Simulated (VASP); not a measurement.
Set up this calculation in VASP 6.6.1, as the native input.

| Property | Result |
| --- | --- |
| Task | single point |
| Functional | r2SCAN |
| Potentials or basis | VASP PAW PBE potentials, release 64 (Pb_d, Se) |
| Cutoff | 550 eV |
| k mesh | 6 × 6 × 6 |
| Occupations | gaussian, width 0.01 eV |
| Spin | no spin polarisation |
| Dipole correction | no |
| Further INCAR settings | ALGO = Normal; EDIFF = 1e-06; NBANDS = 17 |

Crystal: PbSe.

```xyz
2
Lattice="3.1336 3.1336 0.0000 -3.1336 3.1336 0.0000 0.0000 3.1336 3.1336" Properties=species:S:1:pos:R:3 pbc="T T T"
Pb    0.0000    0.0000    0.0000
Se    0.0000    3.1336    0.0000
```

The input as run:

POSCAR

```
PbSe
1.0
    3.1336414888      3.1336414888      0.0000000000
   -3.1336414888      3.1336414888      0.0000000000
    0.0000000000      3.1336414888      3.1336414888
Pb Se
1 1
Direct
    0.0000000000      0.0000000000      0.0000000000
    0.5000000000      0.5000000000      0.0000000000
```

INCAR.step1

```
SYSTEM = PbSe
PREC     = Accurate       ! precision mode
ENCUT    = 550            ! plane-wave cutoff, eV
ISMEAR   = 0              ! smearing method
SIGMA    = 0.01           ! smearing width, eV
LREAL    = .False.        ! projectors in reciprocal space
LASPH    = .True.         ! aspherical terms in the spheres
NELM     = 120            ! most SCF steps
NBANDS   = 17             ! bands
GGA      = PE             ! functional
ALGO     = Normal         ! electronic algorithm
EDIFF    = 1E-5           ! SCF threshold, eV
LWAVE    = .True.         ! write WAVECAR
LCHARG   = .False.        ! write CHGCAR
GGA_COMPAT= .False.
```

INCAR.step2

```
SYSTEM = PbSe
PREC     = Accurate       ! precision mode
ENCUT    = 550            ! plane-wave cutoff, eV
EDIFF    = 1E-6           ! SCF threshold, eV
ISMEAR   = 0              ! smearing method
SIGMA    = 0.01           ! smearing width, eV
LREAL    = .False.        ! projectors in reciprocal space
LASPH    = .True.         ! aspherical terms in the spheres
NELM     = 120            ! most SCF steps
ALGO     = Normal         ! electronic algorithm
ISIF     = 2              ! what is computed and relaxed
LWAVE    = .False.        ! write WAVECAR
LCHARG   = .True.         ! write CHGCAR
METAGGA  = R2SCAN         ! meta-GGA
LMIXTAU  = .True.       
LELF     = .True.         ! ELF
LVHAR    = .True.       
NBANDS   = 17             ! bands
ISTART   = 1            
GGA_COMPAT= .False.
```

KPOINTS

```
regular mesh
0
Gamma
  6 6 6
  0 0 0
```

Potentials or basis: VASP PAW PBE potentials, release 64 (Pb_d, Se).

Launch:

```console
$ cat potpaw_PBE.64/Pb_d/POTCAR potpaw_PBE.64/Se/POTCAR > POTCAR
$ cp INCAR.step1 INCAR
$ mpirun -np 1 vasp_std > vasp.out
$ cp INCAR.step2 INCAR
$ mpirun -np 1 vasp_std > vasp.out
```

It gave:

- Pressure: -2.0 GPa
- Band gap on the k mesh: 0.80 eV

Caveat: the PAW data sets were made with another functional, which shifts forces and pressure a little; spin-orbit coupling is left out, which moves the levels of the heavy elements.

Run time: 100 s on 1 thread of Intel(R) Xeon(R) Processor (Emerald Rapids) (shared host), peak memory 0.22 GiB.
